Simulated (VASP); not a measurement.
# BaTiO3 (Pm-3m) in VASP: single point with r2SCAN

Aim: the single point of BaTiO3 with r2SCAN.

Program: VASP 6.6.1. These are calculated values, not measurements. Logs are shortened: lines on timing, memory, paths and dates and some standing lists are left out, and cuts for length are marked.

## 1. The cell of the first run

Symmetry: Pm-3m, No. 221, cubic system. Conventional cell: a = 4.089 Å, b = 4.089 Å, c = 4.089 Å, α = 90.00°, β = 90.00°, γ = 90.00°. Within 3.8 Å of Ba (site symmetry m-3m) lie 12 O at 2.89 Å and 8 Ti at 3.54 Å. Ti (site symmetry m-3m) has 6 O at 2.04 Å within 2.7 Å. Within 2.7 Å of O (site symmetry 4/mmm) lie 2 Ti at 2.04 Å. O (site symmetry 4/mmm) has 2 Ti at 2.04 Å within 2.7 Å.

## 2. Single point, r2SCAN

Input file POSCAR:

```
BaTiO3
1.0
    4.0891557400      0.0000000000      0.0000000000
    0.0000000000      4.0891557400      0.0000000000
    0.0000000000      0.0000000000      8.1783114900
Ba Ti O
2 2 6
Direct
    0.0000000000      0.0000000000      0.0000000000
    0.0000000000      0.0000000000      0.5000000000
    0.5000000000      0.5000000000      0.2500000000
    0.5000000000      0.5000000000      0.7500000000
    0.5000000000      0.5000000000      0.0000000000
    0.5000000000      0.5000000000      0.5000000000
    0.0000000000      0.5000000000      0.2500000000
    0.0000000000      0.5000000000      0.7500000000
    0.5000000000      0.0000000000      0.2500000000
    0.5000000000      0.0000000000      0.7500000000
```

Input file INCAR.step1:

```
PREC = Accurate
ENCUT = 520
ISMEAR = -1
SIGMA = 0.1
LREAL = F
LASPH = T
NELM = 100
NBANDS = 51
GGA = PE
ALGO = Normal
EDIFF = 1E-4
LWAVE = T
LCHARG = F
```

Input file INCAR.step2:

```
PREC = Accurate
ENCUT = 520
EDIFF = 1E-6
ISMEAR = -1
SIGMA = 0.1
LREAL = F
LASPH = T
NELM = 100
ALGO = Normal
ISIF = 2
LWAVE = F
LCHARG = F
METAGGA = R2SCAN
LMIXTAU = T
NBANDS = 51
ISTART = 1
```

Input file KPOINTS:

```
regular mesh
0
Gamma
  6 6 3
```

Potentials or basis: VASP PAW PBE potentials, release 64 (Ba_sv, Ti_sv, O).

Started as:

```console
> cat potpaw_PBE.64/Ba_sv/POTCAR potpaw_PBE.64/Ti_sv/POTCAR potpaw_PBE.64/O/POTCAR > POTCAR
> cp INCAR.step1 INCAR
> mpirun -np 1 vasp_std > vasp.out
> cp INCAR.step2 INCAR
> mpirun -np 1 vasp_std > vasp.out
```

OUTCAR:

```text
PREC = Accurate
   ENCUT = 520
   EDIFF = 1E-6
   ISMEAR = -1
   LREAL = F
   LASPH = T
   NELM = 100
   ISIF = 2
   METAGGA = R2SCAN
   ISTART = 1

 ion  position               nearest neighbor table
   1  0.000  0.000  0.000-   5 2.89   5 2.89   5 2.89   5 2.89  10 2.89   7 2.89   7 2.89   8 2.89
                             8 2.89   9 2.89  10 2.89   9 2.89   3 3.54   4 3.54   4 3.54   4 3.54
   2  0.000  0.000  0.500-   6 2.89   6 2.89   6 2.89   6 2.89  10 2.89   7 2.89   7 2.89   8 2.89
                             8 2.89   9 2.89  10 2.89   9 2.89   3 3.54   4 3.54   4 3.54   4 3.54
   3  0.500  0.500  0.250-   7 2.04   9 2.04   9 2.04   7 2.04   5 2.04   6 2.04   1 3.54   2 3.54
                             1 3.54   1 3.54   2 3.54   2 3.54   1 3.54   2 3.54
   4  0.500  0.500  0.750-   8 2.04  10 2.04  10 2.04   8 2.04   5 2.04   6 2.04   1 3.54   2 3.54
                             1 3.54   1 3.54   2 3.54   2 3.54   1 3.54   2 3.54
   5  0.500  0.500  0.000-   3 2.04   4 2.04   1 2.89   1 2.89   1 2.89   1 2.89
   6  0.500  0.500  0.500-   3 2.04   4 2.04   2 2.89   2 2.89   2 2.89   2 2.89
   7  0.000  0.500  0.250-   3 2.04   3 2.04   1 2.89   1 2.89   2 2.89   2 2.89
   8  0.000  0.500  0.750-   4 2.04   4 2.04   1 2.89   1 2.89   2 2.89   2 2.89
   9  0.500  0.000  0.250-   3 2.04   3 2.04   1 2.89   2 2.89   1 2.89   2 2.89
  10  0.500  0.000  0.750-   4 2.04   4 2.04   1 2.89   2 2.89   1 2.89   2 2.89

  LATTYP: Found a simple tetragonal cell.
 ALAT       =     4.0891557400
 C/A-ratio  =     2.0000000024

  Lattice vectors:

 A1 = (   4.0891557400,   0.0000000000,   0.0000000000)
 A2 = (   0.0000000000,   4.0891557400,   0.0000000000)
 A3 = (   0.0000000000,   0.0000000000,   8.1783114900)

Analysis of symmetry for initial positions (statically):
=====================================================================
 Subroutine PRICEL returns following result:

  LATTYP: Found a simple cubic cell.
 ALAT       =     4.0891557400

  Lattice vectors:

 A1 = (   4.0891557400,   0.0000000000,   0.0000000000)
 A2 = (   0.0000000000,   4.0891557400,   0.0000000000)
 A3 = (   0.0000000000,   0.0000000000,   4.0891557450)

   2 primitive cells build up your supercell.

 Routine SETGRP: Setting up the symmetry group for a
 simple tetragonal supercell.

 Subroutine GETGRP returns: Found 16 space group operations
 (whereof 16 operations were pure point group operations)
 out of a pool of 16 trial point group operations.

The static configuration has the point symmetry D_4h.

[... 129 lines left out ...]
   ISIF   =      2    stress and relaxation
   ISYM   =      2    0-nonsym 1-usesym 2-fastsym
   POTIM  = 0.5000    time-step for ionic-motion
   TEBEG  =    0.0;   TEEND  =   0.0 temperature during run
   PSTRESS=    0.0 pullay stress
   NELECT =      80.0000    total number of electrons
   NUPDOWN=      -1.0000    fix difference up-down
   EMIN   =  10.00;   EMAX   =-10.00  energy-range for DOS
   EFERMI =   0.00;   METHOD = LEGACY
   ISMEAR =    -1;   SIGMA  =   0.10  broadening in eV -4-tet -1-fermi 0-gaus
   EFERMI_NEDOS =   21; number of points for ismear=-14 and -15
   IALGO  =     38    algorithm
   IMIX   =      4    mixing-type and parameters
     AMIX     =   0.40;   BMIX     =  1.00
     AMIX_MAG =   1.60;   BMIX_MAG =  1.00
  volume/ion in A,a.u.               =      13.68        92.28
  Fermi-wavevector in a.u.,A,eV,Ry     =   1.369182  2.587379 25.506288  1.874659
  Thomas-Fermi vector in A             =   2.495080
   LORBIT       =      0    0 simple, 1 ext, 2 COOP (PROOUT), +10 PAW based schemes
   METAGGA = R2SCAN    functional components
   LHFCALC =     F    Hartree Fock is set to
   AEXX    =    0.0000 exact exchange contribution
   IVDW    =     0    specifies the selected vdW correction
   LEPSILON=     F    determine dielectric tensor
   LRPA    =     F    only Hartree local field effects (RPA)
 non-spin polarized calculation
  energy-cutoff  :      520.00
  volume of cell :      136.75
 maximum number of plane-waves:      3708
   NGX = 15   NGY = 15   NGZ = 31

 number of electron      80.0000013 magnetization

 Free energy of the ion-electron system (eV)
  ---------------------------------------------------
  ext. energy  EPLUGINS =         0.00000000
  ---------------------------------------------------
  free energy    TOTEN  =      -148.23505540 eV

  energy without entropy =     -148.23502102  energy(sigma->0) =     -148.23503821

 E-fermi :   4.0720     XC(G=0): -11.5575

 val. band max:        3.0504484530   @ k =   0.5000   0.5000   0.0000
 cond. band min:       5.0298417161   @ k =   0.0000   0.0000   0.0000
 fundamental gap:      1.9793932631
 Fermi energy:         4.0720170547

 k-point     1 :       0.0000    0.0000    0.0000
  band No.  band energies     occupation
      1     -56.1264      2.00000
      2     -56.1257      2.00000
      3     -31.2907      2.00000
      4     -31.2496      2.00000
      5     -31.2496      2.00000
      6     -31.2493      2.00000
[... 1069 lines left out ...]
     50      10.6881      0.00000
     51      10.7708      0.00000

------------------------ aborting loop because EDIFF is reached ----------------------------------------

  FORCE on cell =-STRESS in cart. coord.  units (eV):
  Direction    XX          YY          ZZ          XY          YZ          ZX
  --------------------------------------------------------------------------------------
  -------------------------------------------------------------------------------------
  Total       -7.9669367     -7.9669367     -7.9635738      0.0000000      0.0000000      0.0000000
  in kB      -93.3406887    -93.3406887    -93.3012884      0.0000000      0.0000000      0.0000000
  external PRESSURE =     -93.3275552 kB  Pullay stress =       0.0000000 kB

 VOLUME and BASIS-vectors are now :
 -----------------------------------------------------------------------------
  energy-cutoff  :      520.00
  volume of cell :      136.75
      direct lattice vectors                 reciprocal lattice vectors
     4.089155740  0.000000000  0.000000000     0.244549257  0.000000000  0.000000000
     0.000000000  4.089155740  0.000000000     0.000000000  0.244549257  0.000000000
     0.000000000  0.000000000  8.178311490     0.000000000  0.000000000  0.122274629

 POSITION                                       TOTAL-FORCE (eV/Angst)
 -----------------------------------------------------------------------------------
      0.00000      0.00000      0.00000         0.000000     -0.000000     -0.000000
      0.00000      0.00000      4.08916         0.000000     -0.000000     -0.000000
      2.04458      2.04458      2.04458         0.000000     -0.000000     -0.000000
      2.04458      2.04458      6.13373         0.000000     -0.000000      0.000000
      2.04458      2.04458      0.00000         0.000000     -0.000000     -0.000000
      2.04458      2.04458      4.08916         0.000000     -0.000000     -0.000000
      0.00000      2.04458      2.04458         0.000000      0.000000     -0.000000
      0.00000      2.04458      6.13373         0.000000      0.000000      0.000000
      2.04458      0.00000      2.04458        -0.000000     -0.000000     -0.000000
      2.04458      0.00000      6.13373        -0.000000     -0.000000      0.000000
 -----------------------------------------------------------------------------------
    total drift:                                0.000000      0.000000      0.000000

  FREE ENERGIE OF THE ION-ELECTRON SYSTEM (eV)
  ---------------------------------------------------
  free  energy   TOTEN  =      -148.2350554046 eV

  energy  without entropy=     -148.2350210210  energy(sigma->0) =     -148.23503821
```

OSZICAR.step1:

```text
N       E                     dE             d eps       ncg     rms          rms(c)
DAV:   1     0.990910033267E+03    0.99091E+03   -0.39914E+04  2040   0.168E+03
DAV:   2     0.494851985301E+02   -0.94142E+03   -0.88523E+03  2274   0.482E+02
DAV:   3    -0.929670152309E+02   -0.14245E+03   -0.14000E+03  2700   0.181E+02
DAV:   4    -0.101993997489E+03   -0.90270E+01   -0.90047E+01  3072   0.427E+01
DAV:   5    -0.102462349218E+03   -0.46835E+00   -0.46810E+00  2909   0.795E+00    0.307E+01
DAV:   6    -0.800716842559E+02    0.22391E+02   -0.12451E+02  3053   0.695E+01    0.143E+01
DAV:   7    -0.804158105044E+02   -0.34413E+00   -0.24622E+01  2771   0.275E+01    0.863E+00
DAV:   8    -0.798566186181E+02    0.55919E+00   -0.17610E+00  2817   0.922E+00    0.418E+00
DAV:   9    -0.798820606502E+02   -0.25442E-01   -0.59534E-01  3148   0.442E+00    0.191E+00
DAV:  10    -0.798715857039E+02    0.10475E-01   -0.15229E-01  2729   0.340E+00    0.585E-01
DAV:  11    -0.798679074294E+02    0.36783E-02   -0.21105E-02  2682   0.720E-01    0.244E-01
DAV:  12    -0.798677067415E+02    0.20069E-03   -0.28084E-03  2743   0.518E-01    0.121E-01
DAV:  13    -0.798674771330E+02    0.22961E-03   -0.47150E-04  2068   0.220E-01    0.255E-02
DAV:  14    -0.798674756427E+02    0.14902E-05   -0.40352E-05  1346   0.376E-02
   1 F= -.79867476E+02 E0= -.79867388E+02  d E =-.175862E-03
```

Run time: 6.8 min. Hardware: 1 thread of Intel Xeon 8481C, shared host; peak memory 0.32 GiB.

Results:

```
Free energy            : -148.2351 eV
Pressure               : -9.3 GPa
Band gap on the k mesh : 1.98 eV
```

Caveat: the cell stands under tension; the PAW data sets were made with another functional, which shifts forces and pressure a little; spin-orbit coupling is left out, which moves the levels of the heavy elements.
